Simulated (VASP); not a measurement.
# MoS2 (P6_3/mmc) in VASP: a series of runs

MoS2 is run at these levels: PBEsol; tasks: single point.

Program: VASP 6.6.1. These are calculated values, not measurements. Logs are shortened: lines on timing, memory, paths and dates and some standing lists are left out, and cuts for length are marked.

### Step 1. The cell of the first run

Symmetry: P6_3/mmc, No. 194, hexagonal system. Conventional cell: a = 3.068 Å, b = 3.068 Å, c = 11.329 Å, α = 90.00°, β = 90.00°, γ = 120.00°. Mo (site symmetry -6m2) has 6 S at 2.37 Å and 6 Mo at 3.07 Å within 3.1 Å. Within 3.2 Å of S (site symmetry 3m) lie 3 Mo at 2.37 Å and 10 S at 3.07 to 3.13 Å.

### Step 2. Single point, PBEsol

INCAR

```
  PREC = Accurate
  ENCUT = 520
  EDIFF = 1E-6
  ISMEAR = -1
  SIGMA = 0.05
  LREAL = F
  LASPH = T
  NELM = 100
  ALGO = Normal
  ISIF = 2
  LWAVE = F
  LCHARG = F
  GGA = PS
  NBANDS = 35
```

KPOINTS

```
regular mesh
0
Gamma
  10 10 3
```

POSCAR

```
MoS2
1.0
    3.0678040846      0.0000000000      0.0000000000
   -1.5339020423      2.6567962711      0.0000000000
    0.0000000000      0.0000000000     11.3292105273
Mo S
2 4
Direct
    0.6666666667      0.3333333333      0.7500000000
    0.3333333333      0.6666666667      0.2500000000
    0.6666666667      0.3333333333      0.3883556992
    0.3333333333      0.6666666667      0.8883556992
    0.6666666667      0.3333333333      0.1116443008
    0.3333333333      0.6666666667      0.6116443008
```

Potentials or basis: VASP PAW PBE potentials, release 64 (Mo_sv, S).

Run with:

```console
$ cat potpaw_PBE.64/Mo_sv/POTCAR potpaw_PBE.64/S/POTCAR > POTCAR
$ mpirun -np 1 vasp_std > vasp.out
```

OUTCAR:

```text
PREC = Accurate
   ENCUT = 520
   EDIFF = 1E-6
   ISMEAR = -1
   LREAL = F
   LASPH = T
   NELM = 100
   ISIF = 2
   GGA = PS

 ion  position               nearest neighbor table
   1  0.667  0.333  0.750-   4 2.37   6 2.37   4 2.37   6 2.37   4 2.37   6 2.37
   2  0.333  0.667  0.250-   3 2.37   5 2.37   3 2.37   5 2.37   3 2.37   5 2.37
   3  0.667  0.333  0.388-   2 2.37   2 2.37   2 2.37
   4  0.333  0.667  0.888-   1 2.37   1 2.37   1 2.37
   5  0.667  0.333  0.112-   2 2.37   2 2.37   2 2.37
   6  0.333  0.667  0.612-   1 2.37   1 2.37   1 2.37

  LATTYP: Found a hexagonal cell.
 ALAT       =     3.0678040846
 C/A-ratio  =     3.6929380804

  Lattice vectors:

 A1 = (   3.0678040846,   0.0000000000,   0.0000000000)
 A2 = (  -1.5339020423,   2.6567962711,   0.0000000000)
 A3 = (   0.0000000000,   0.0000000000,  11.3292105273)

Analysis of symmetry for initial positions (statically):
=====================================================================
 Subroutine PRICEL returns:
 Original cell was already a primitive cell.

 Routine SETGRP: Setting up the symmetry group for a
 hexagonal supercell.

 Subroutine GETGRP returns: Found 24 space group operations
 (whereof 12 operations were pure point group operations)
 out of a pool of 24 trial point group operations.

The static configuration has the point symmetry D_3d.
 The point group associated with its full space group is D_6h.

Analysis of symmetry for dynamics (positions and initial velocities):
=====================================================================
 Subroutine PRICEL returns:
 Original cell was already a primitive cell.

 Routine SETGRP: Setting up the symmetry group for a
 hexagonal supercell.

 Subroutine GETGRP returns: Found 24 space group operations
 (whereof 12 operations were pure point group operations)
 out of a pool of 24 trial point group operations.

The dynamic configuration has the point symmetry D_3d.
 The point group associated with its full space group is D_6h.

 Subroutine INISYM returns: Found 24 space group operations
 (whereof 12 operations are pure point group operations),
 and found     1 'primitive' translations

----------------------------------------------------------------------------------------

                                     Primitive cell

  volume of cell :      92.3391

  direct lattice vectors                    reciprocal lattice vectors
     3.067804085  0.000000000  0.000000000     0.325966057  0.188196591  0.000000000
    -1.533902042  2.656796271  0.000000000     0.000000000  0.376393181  0.000000000
     0.000000000  0.000000000 11.329210527     0.000000000  0.000000000  0.088267404

  length of vectors
     3.067804085  3.067804085 11.329210527     0.376393181  0.376393181  0.088267404

  position of ions in fractional coordinates (direct lattice)
     0.666666667  0.333333333  0.750000000
     0.333333333  0.666666667  0.250000000
     0.666666667  0.333333333  0.388355699
     0.333333333  0.666666667  0.888355699
     0.666666667  0.333333333  0.111644301
     0.333333333  0.666666667  0.611644301

  ion indices of the primitive-cell ions
   primitive index   ion index
                 1           1
                 2           2
                 3           3
                 4           4
                 5           5
                 6           6

----------------------------------------------------------------------------------------

 KPOINTS: regular mesh

Automatic generation of k-mesh.
 Grid dimensions read from file:
 generate k-points for:   10   10    3

 Generating k-lattice:

  Cartesian coordinates                     Fractional coordinates (reciprocal lattice)
     0.032596606  0.018819659  0.000000000     0.100000000  0.000000000  0.000000000
     0.000000000  0.037639318  0.000000000     0.000000000  0.100000000  0.000000000
     0.000000000  0.000000000  0.029422468     0.000000000  0.000000000  0.333333333

  Length of vectors
     0.037639318  0.037639318  0.029422468

  Shift w.r.t. Gamma in fractional coordinates (k-lattice)
     0.000000000  0.000000000  0.000000000

 Subroutine IBZKPT returns following result:
 ===========================================

 Found     28 irreducible k-points:

 Following reciprocal coordinates:
            Coordinates               Weight
  0.000000  0.000000  0.000000      1.000000
  0.100000 -0.000000  0.000000      6.000000
  0.200000 -0.000000  0.000000      6.000000
  0.300000  0.000000  0.000000      6.000000
  0.400000  0.000000  0.000000      6.000000
  0.500000 -0.000000  0.000000      3.000000
[... 16 lines left out ...]
  0.300000  0.100000  0.333333     24.000000
  0.400000  0.100000  0.333333     24.000000
 [... further k-points ...]
   k-points           NKPTS =     28   k-points in BZ     NKDIM =     28   number of bands    NBANDS=     35
   number of dos      NEDOS =    301   number of ions     NIONS =      6
   total plane-waves  NPLWV =  48384
   dimension x,y,z NGX =    24 NGY =   24 NGZ =   84
   dimension x,y,z NGXF=    48 NGYF=   48 NGZF=  168
   ions per type =               2   4
   NGX,Y,Z   is equivalent  to a cutoff of  13.01, 13.01, 12.33 a.u.
   NGXF,Y,Z  is equivalent  to a cutoff of  26.01, 26.01, 24.65 a.u.
 SYSTEM =  unknown system
   PREC   = accura    normal or accurate (medium, high low for compatibility)
   ISTART =      0    job   : 0-new  1-cont  2-samecut
   ICHARG =      2    charge: 1-file 2-atom 10-const
   ISPIN  =      1    spin polarized calculation?
   LNONCOLLINEAR =      F non collinear calculations
   LSORBIT =      F    spin-orbit coupling
   LASPH  =      T    aspherical Exc in radial PAW
   ENCUT  =  520.0 eV  38.22 Ry    6.18 a.u.   5.70  5.70 21.06*2*pi/ulx,y,z
   NELM   =    100;   NELMIN=  2; NELMDL= -5     # of ELM steps
   EDIFF  = 0.1E-05   stopping-criterion for ELM
   LREAL  =      F    real-space projection
   EDIFFG = 0.1E-04   stopping-criterion for IOM
   NSW    =      0    number of steps for IOM
   IBRION =     -1    ionic relax: 0-MD 1-quasi-New 2-CG
   NFREE  =      0    steps in history (QN), initial steepest desc. (CG)
   ISIF   =      2    stress and relaxation
   ISYM   =      2    0-nonsym 1-usesym 2-fastsym
   POTIM  = 0.5000    time-step for ionic-motion
   TEBEG  =    0.0;   TEEND  =   0.0 temperature during run
   PSTRESS=    0.0 pullay stress
   NELECT =      52.0000    total number of electrons
   NUPDOWN=      -1.0000    fix difference up-down
   EMIN   =  10.00;   EMAX   =-10.00  energy-range for DOS
   EFERMI =   0.00;   METHOD = LEGACY
   ISMEAR =    -1;   SIGMA  =   0.05  broadening in eV -4-tet -1-fermi 0-gaus
   EFERMI_NEDOS =   21; number of points for ismear=-14 and -15
   IALGO  =     38    algorithm
   IMIX   =      4    mixing-type and parameters
     AMIX     =   0.40;   BMIX     =  1.00
     AMIX_MAG =   1.60;   BMIX_MAG =  1.00
  volume/ion in A,a.u.               =      15.39       103.86
  Fermi-wavevector in a.u.,A,eV,Ry     =   1.351909  2.554737 24.866794  1.827658
  Thomas-Fermi vector in A             =   2.479292
   LORBIT       =      0    0 simple, 1 ext, 2 COOP (PROOUT), +10 PAW based schemes
   GGA     = PS    functional components
   LHFCALC =     F    Hartree Fock is set to
   AEXX    =    0.0000 exact exchange contribution
   IVDW    =     0    specifies the selected vdW correction
   LEPSILON=     F    determine dielectric tensor
   LRPA    =     F    only Hartree local field effects (RPA)
 non-spin polarized calculation
  energy-cutoff  :      520.00
  volume of cell :       92.34
 maximum number of plane-waves:      2502
 NGX is ok and might be reduce to    24

 number of electron      52.0000002 magnetization

 Free energy of the ion-electron system (eV)
  ---------------------------------------------------
  ext. energy  EPLUGINS =         0.00000000
  ---------------------------------------------------
  free energy    TOTEN  =       -46.55678668 eV

  energy without entropy =      -46.55647218  energy(sigma->0) =      -46.55662943

 E-fermi :   9.9016     XC(G=0): -11.8940

 val. band max:        9.7759710206   @ k =   0.0000   0.0000   0.0000
 cond. band min:      10.1101562382   @ k =   0.2000   0.2000   0.0000
 fundamental gap:      0.3341852176
 Fermi energy:         9.9015519398

 k-point     1 :       0.0000    0.0000    0.0000
  band No.  band energies     occupation
      1     -51.8544      2.00000
      2     -51.8544      2.00000
      3     -26.1242      2.00000
      4     -26.1236      2.00000
      5     -25.7669      2.00000
      6     -25.7669      2.00000
[... 27 lines left out ...]
     34      12.2651      0.00000
     35      15.4759      0.00000

 k-point     2 :       0.1000   -0.0000    0.0000
  band No.  band energies     occupation
      1     -51.8485      2.00000
      2     -51.8485      2.00000
      3     -26.1132      2.00000
      4     -26.1127      2.00000
      5     -25.8212      2.00000
      6     -25.8212      2.00000
[... 27 lines left out ...]
     34      12.1615      0.00000
     35      16.2132      0.00000

 k-point     3 :       0.2000   -0.0000    0.0000
  band No.  band energies     occupation
      1     -51.8331      2.00000
      2     -51.8331      2.00000
      3     -26.0845      2.00000
      4     -26.0841      2.00000
      5     -25.9613      2.00000
      6     -25.9613      2.00000
[... 27 lines left out ...]
     34      12.8437      0.00000
     35      17.0952      0.00000
[... 723 lines left out ...]
 k-point    23 :       0.3000    0.1000    0.3333
  band No.  band energies     occupation
      1     -51.8031      2.00000
      2     -51.8031      2.00000
      3     -26.2010      2.00000
      4     -26.2010      2.00000
      5     -26.0286      2.00000
      6     -26.0285      2.00000
[... 27 lines left out ...]
     34      13.7293      0.00000
     35      16.0625      0.00000

 k-point    24 :       0.4000    0.1000    0.3333
  band No.  band energies     occupation
      1     -51.7924      2.00000
      2     -51.7924      2.00000
      3     -26.2871      2.00000
      4     -26.2871      2.00000
      5     -26.0085      2.00000
      6     -26.0084      2.00000
[... 27 lines left out ...]
     34      13.6222      0.00000
     35      15.5434      0.00000

 [... further k-points ...]

------------------------ aborting loop because EDIFF is reached ----------------------------------------

  FORCE on cell =-STRESS in cart. coord.  units (eV):
  Direction    XX          YY          ZZ          XY          YZ          ZX
  --------------------------------------------------------------------------------------
  -------------------------------------------------------------------------------------
  Total        5.7607843      5.7607843      5.7423754      0.0000000      0.0000000      0.0000000
  in kB       99.9554953     99.9554953     99.6360828      0.0000000      0.0000000      0.0000000
  external PRESSURE =      99.8490245 kB  Pullay stress =       0.0000000 kB

 VOLUME and BASIS-vectors are now :
 -----------------------------------------------------------------------------
  energy-cutoff  :      520.00
  volume of cell :       92.34
      direct lattice vectors                 reciprocal lattice vectors
     3.067804085  0.000000000  0.000000000     0.325966057  0.188196591  0.000000000
    -1.533902042  2.656796271  0.000000000     0.000000000  0.376393181  0.000000000
     0.000000000  0.000000000 11.329210527     0.000000000  0.000000000  0.088267404

 POSITION                                       TOTAL-FORCE (eV/Angst)
 -----------------------------------------------------------------------------------
      1.53390      0.88560      8.49691         0.000000     -0.000000      0.000000
     -0.00000      1.77120      2.83230        -0.000000      0.000000      0.000000
      1.53390      0.88560      4.39976        -0.000000      0.000000     -0.006660
     -0.00000      1.77120     10.06437         0.000000     -0.000000     -0.006660
      1.53390      0.88560      1.26484        -0.000000      0.000000      0.006660
     -0.00000      1.77120      6.92945         0.000000     -0.000000      0.006660
 -----------------------------------------------------------------------------------
    total drift:                                0.000000     -0.000000      0.000000

  FREE ENERGIE OF THE ION-ELECTRON SYSTEM (eV)
  ---------------------------------------------------
  free  energy   TOTEN  =       -46.5567866830 eV

  energy  without entropy=      -46.5564721827  energy(sigma->0) =      -46.55662943
```

Wall time 41 s (1 thread of Intel Xeon 6975P-C (Granite Rapids), shared host); peak memory 0.23 GiB.

What came out:

| Quantity | Value |
| --- | --- |
| Free energy | -46.5568 eV |
| Pressure | 10.0 GPa |
| Largest force | 0.007 eV/Å |
| Band gap on the k mesh | 0.33 eV (least direct gap 1.90 eV) |

Forces in eV/Å, atoms in the order of the input:
```
Mo   0.000  0.000  0.000
Mo   0.000  0.000  0.000
S    0.000  0.000 -0.007
S    0.000  0.000 -0.007
S    0.000  0.000  0.007
S    0.000  0.000  0.007
```

Levels at points of the mesh, in eV from the valence-band top:
| k point | band 24 | band 25 | band 26 | band 27 | band 28 | band 29 |
| --- | --- | --- | --- | --- | --- | --- |
| (0.00, 0.00, 0.00) | -1.91 | -0.77 | 0.00 | 1.97 | 1.97 | 1.98 |
| (0.50, 0.00, 0.00) | -1.96 | -1.68 | -1.54 | 1.62 | 1.72 | 1.82 |

Caveat: the cell stands under pressure; the PAW data sets were made with another functional, which shifts forces and pressure a little.

(Part 1 of 2 ends here.)
